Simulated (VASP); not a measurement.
Here is a VASP 6.6.1 calculation.

Contents of INCAR:

```
SYSTEM = Ti16PO31
PREC     = Accurate       ! precision mode
ENCUT    = 520            ! plane-wave cutoff, eV
EDIFF    = 1E-8           ! SCF threshold, eV
ISMEAR   = -1             ! smearing method
SIGMA    = 0.01           ! smearing width, eV
LREAL    = Auto         
LASPH    = .True.         ! aspherical terms in the spheres
NELM     = 100            ! most SCF steps
ALGO     = Normal         ! electronic algorithm
ISIF     = 2              ! what is computed and relaxed
LWAVE    = .False.        ! write WAVECAR
LCHARG   = .False.        ! write CHGCAR
GGA      = RE             ! functional
LEFG     = .True.       
NELECT   = 384.0        
NBANDS   = 222            ! bands
```

File KPOINTS:

```
Automatic mesh
0
Gamma
  3 3 3
  0 0 0
```

The input POSCAR:

```
Ti16PO31
1.0
   -5.2971993865      4.8490000000      4.6827502206
    3.8808006135     -4.8490000000      4.6827502206
    5.2971993865      4.8490000000     -4.6827502206
Ti O P
16 31 1
Direct
    0.1315000000      0.2635000000      0.1770000000
    0.6315000000      0.7635000000      0.1770000000
    0.6315000000      0.2635000000      0.6770000000
    0.1315000000      0.7635000000      0.6770000000
    0.4135000000      0.4865000000      0.6180000000
    0.9135000000      0.9865000000      0.6180000000
    0.9135000000      0.4865000000      0.1180000000
    0.4135000000      0.9865000000      0.1180000000
    0.8685000000      0.7365000000      0.8230000000
    0.3685000000      0.2365000000      0.8230000000
    0.3685000000      0.7365000000      0.3230000000
    0.8685000000      0.2365000000      0.3230000000
    0.5865000000      0.5135000000      0.3820000000
    0.0865000000      0.0135000000      0.3820000000
    0.0865000000      0.5135000000      0.8820000000
    0.5865000000      0.0135000000      0.8820000000
    0.3145000000      0.1690000000      0.2015000000
    0.8145000000      0.6690000000      0.2015000000
    0.8145000000      0.1690000000      0.7015000000
    0.3145000000      0.6690000000      0.7015000000
    0.5325000000      0.5810000000      0.8955000000
    0.0325000000      0.0810000000      0.8955000000
    0.0325000000      0.5810000000      0.3955000000
    0.5325000000      0.0810000000      0.3955000000
    0.6855000000      0.8310000000      0.7985000000
    0.1855000000      0.3310000000      0.7985000000
    0.1855000000      0.8310000000      0.2985000000
    0.6855000000      0.3310000000      0.2985000000
    0.4675000000      0.4190000000      0.1045000000
    0.9675000000      0.9190000000      0.1045000000
    0.9675000000      0.4190000000      0.6045000000
    0.4675000000      0.9190000000      0.6045000000
    0.0950000000      0.9440000000      0.5760000000
    0.0950000000      0.4440000000      0.0760000000
    0.5950000000      0.9440000000      0.0760000000
    0.1320000000      0.3060000000      0.4010000000
    0.6320000000      0.8060000000      0.4010000000
    0.6320000000      0.3060000000      0.9010000000
    0.1320000000      0.8060000000      0.9010000000
    0.4050000000      0.5560000000      0.4240000000
    0.9050000000      0.0560000000      0.4240000000
    0.9050000000      0.5560000000      0.9240000000
    0.4050000000      0.0560000000      0.9240000000
    0.8680000000      0.6940000000      0.5990000000
    0.3680000000      0.1940000000      0.5990000000
    0.3680000000      0.6940000000      0.0990000000
    0.8680000000      0.1940000000      0.0990000000
    0.5950000000      0.4440000000      0.5760000000
```

Potentials or basis: VASP PAW PBE potentials, release 64 (Ti_sv, O, P).

Command:

```sh
$ cat potpaw_PBE.64/Ti_sv/POTCAR potpaw_PBE.64/O/POTCAR potpaw_PBE.64/P/POTCAR > POTCAR
$ mpirun -np 1 vasp_std > vasp.out
```

Q: Estimate the largest force.

A: 15.649 eV/Å.

Forces in eV/Å, atoms in the order of the input:
```
Ti  -5.783  0.524  0.666
Ti  -6.283  0.628  0.632
Ti  -6.141  6.903 -3.501
Ti  -5.892  0.996  0.763
Ti  13.736 -4.217 -6.199
Ti   6.205  0.592 -0.964
Ti   5.734  0.256 -0.755
Ti   5.601  0.474 -0.835
Ti   7.323  1.385  1.495
Ti   6.016 -0.499 -0.572
Ti   5.968 -0.344 -0.994
Ti   5.884 -0.517 -0.649
Ti  -7.958 -6.397  6.868
Ti  -5.865 -0.854  0.901
Ti  -5.786 -0.947  0.601
Ti  -6.270 -0.906  0.796
O    1.503  0.152  1.012
O    1.821  0.128  1.155
O    1.156  0.616  1.403
O    2.915 -0.641  1.257
O   -0.921  0.426 -1.444
O   -1.621  0.055 -0.884
O   -1.862 -0.030 -1.146
O   -1.981 -0.292 -0.886
O   -0.805 -0.391 -0.846
O   -1.780 -0.095 -1.135
O   -1.827  0.003 -1.089
O   -2.028  0.148 -1.239
O    1.143 -0.748  1.118
O    2.360  0.278  1.045
O    1.569 -0.081  1.119
O    1.578 -0.030  0.814
O   -0.467  3.406  1.258
O   -0.393  3.461  1.215
O   -0.290  3.427  1.195
O    0.189  2.926 -1.487
O    0.607  3.161 -0.952
O    0.915  3.712 -1.479
O    0.192  3.723 -0.972
O    0.770 -4.626 -1.104
O    0.397 -3.408 -1.179
O    0.578 -2.278 -1.192
O    0.489 -3.374 -1.253
O   -0.692 -3.542  2.295
O   -0.277 -3.481  0.245
O   -0.350 -3.432  1.224
O   -0.380 -3.379  1.256
P   -8.999  7.128  2.421
```

Caveat: the cell carries a net charge on a neutralising background, which shifts energy and pressure; without QUAD_EFG the Cq values of the log hold for a quadrupole moment of 1 mb, not for the nuclei; the PAW data sets were made with another functional, which shifts forces and pressure a little.

Timing: the VASP run behind this (48 atoms in its input) needed 2.3 h (wall time) on one MPI rank of Intel Xeon 6975P-C (Granite Rapids). The host was shared with other jobs, which can slow a run.
